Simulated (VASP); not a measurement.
Write the native input for VASP 6.6.1 that does the following.

- Task: single point
- Functional: PBE
- Potentials or basis: VASP PAW PBE potentials, release 64 (Sr_sv)
- Cutoff: 520 eV
- k mesh: 14 × 14 × 14
- Occupations: gaussian, width 0.15 eV
- Spin: no spin polarisation
- Dipole correction: no
- Further INCAR settings: ALGO = Fast; EDIFF = 1e-06; NBANDS = 11

The structure of Sr lies in POSCAR:

```
Sr
1.0
    0.0000000000      3.2857380000      3.2857380000
    3.2857380000      0.0000000000      3.2857380000
    3.2857380000      3.2857380000      0.0000000000
Sr
1
Direct
    0.0000000000      0.0000000000      0.0000000000
```

This cell differs from its parent crystal: strain +0.080 along x and y, +0.080 along z.

The input as run:

INCAR

```
SYSTEM = Sr
ALGO = Fast ; EDIFF = 1E-6
ENCUT = 520 ; GGA = PE
ISIF = 2 ; ISMEAR = 0
LASPH = .TRUE. ; LCHARG = .TRUE.
LELF = .TRUE. ; LREAL = .FALSE.
LVHAR = .TRUE. ; LWAVE = .FALSE.
NBANDS = 11 ; NELM = 60
PREC = Accurate ; SIGMA = 0.15
```

KPOINTS

```
k-points
0
G
  14 14 14
  0 0 0
```

Potentials or basis: VASP PAW PBE potentials, release 64 (Sr_sv).

The run is started by

```sh
$ cat potpaw_PBE.64/Sr_sv/POTCAR > POTCAR
$ mpirun -np 1 vasp_std > vasp.out
```

Results of the run:

The pressure is -2.0 GPa and the band gap on the k mesh is zero (bands 5 and 6 overlap by 0.29 eV).

Caveat: the cell differs from its parent crystal (strain +0.080 along x and y, +0.080 along z).

Wall time 3.4 min on 1 thread of Intel Xeon 8259CL (shared host), peak memory 0.22 GiB.
